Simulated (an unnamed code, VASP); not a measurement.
KNbO3: VASP beside the unnamed code

INCAR

```
ALGO = Normal ; EDIFF = 1E-6
ENCUT = 600 ; GGA = LIBXC
GGA_COMPAT = F ; ISIF = 2
ISMEAR = 0 ; LASPH = T
LCHARG = T ; LDAU = T
LDAUJ = 0 0 0 ; LDAUL = -1 2 -1
LDAUPRINT = 1 ; LDAUTYPE = 2
LDAUU = 0 2 0 ; LELF = T
LIBXC1 = GGA_X_PBE_R ; LIBXC2 = GGA_C_LYP
LMAXMIX = 4 ; LREAL = F
LVHAR = T ; LWAVE = F
NBANDS = 28 ; NELM = 200
PREC = Accurate ; SIGMA = 0.01
```

The input KPOINTS:

```
k-points
0
Gamma
  3 3 3
```

The input POSCAR:

```
KNbO3
1.0
    3.9960000000      0.0000000000      0.0000000000
    0.0000000000      3.9960000000      0.0000000000
    0.0000000000      0.0000000000      4.0630000000
K Nb O
1 1 3
Direct
    0.0000000000      0.0000000000      0.0180000000
    0.5000000000      0.5000000000      0.5000000000
    0.5000000000      0.5000000000      0.0440000000
    0.5000000000      0.0000000000      0.5400000000
    0.0000000000      0.5000000000      0.5400000000
```

Input for the unnamed code:

```yaml
crystal:
  lattice:
    a: 3.996
    b: 3.996
    c: 4.063
    alpha: 90.0
    beta: 90.0
    gamma: 90.0
  space_group: 99
  setting:
    hermann_mauguin: P4mm
  atoms:
    - { symbol: K, position: [0.0, 0.0, 0.018] }
    - { symbol: Nb, position: [0.5, 0.5, 0.5] }
    - { symbol: O, position: [0.5, 0.5, 0.044] }
    - { symbol: O, position: [0.5, 0.0, 0.54] }
kpoints:
  mp_grid:
    grid: [3, 3, 3]
    shift: [0.0, 0.0, 0.0]
hamiltonian:
  xc:
    exchange: revpbe
    correlation: lyp
  hubbard:
    - { species: Nb, l: d, u_eff: 2.0 }
scf:
  max_iter: 60
  occupations:
    method: fixed
output:
  eigenvalues: true
```

Alike in both runs: task single point; functional revpbe exchange, lyp correlation; k mesh 3 × 3 × 3; no spin polarisation; Hubbard terms Nb d U = 2.0 eV.

|  | VASP | unnamed code |
| --- | --- | --- |
| version | VASP 6.6.1 | unnamed code |
| potentials or method | VASP PAW PBE potentials, release 64 (K_sv, Nb_sv, O), cutoff 600 eV | plane waves, PAW |
| occupations | gaussian, width 0.01 eV | fixed |
| valence electrons in the cell | 40 | 40 |

```csv
,VASP,unnamed code,unnamed code less VASP
gap on the k mesh at the Fermi level (eV),2.24,2.22,-0.016
```

VASP's potentials were made for PBE, not for revpbe exchange, lyp correlation. The programs project onto different local orbitals, so the same U acts differently, and such runs can settle in different states.

The k mesh is coarse, so the values compare programs but aren't converged.

Time and hardware:

- unnamed code: 2.4 s of wall time on 1 thread of an Intel Xeon at 2.3 GHz.

Each time is that of a single run on a host shared with other jobs, which can slow it. A time includes anything else that the run computed. The unnamed code was a development build.
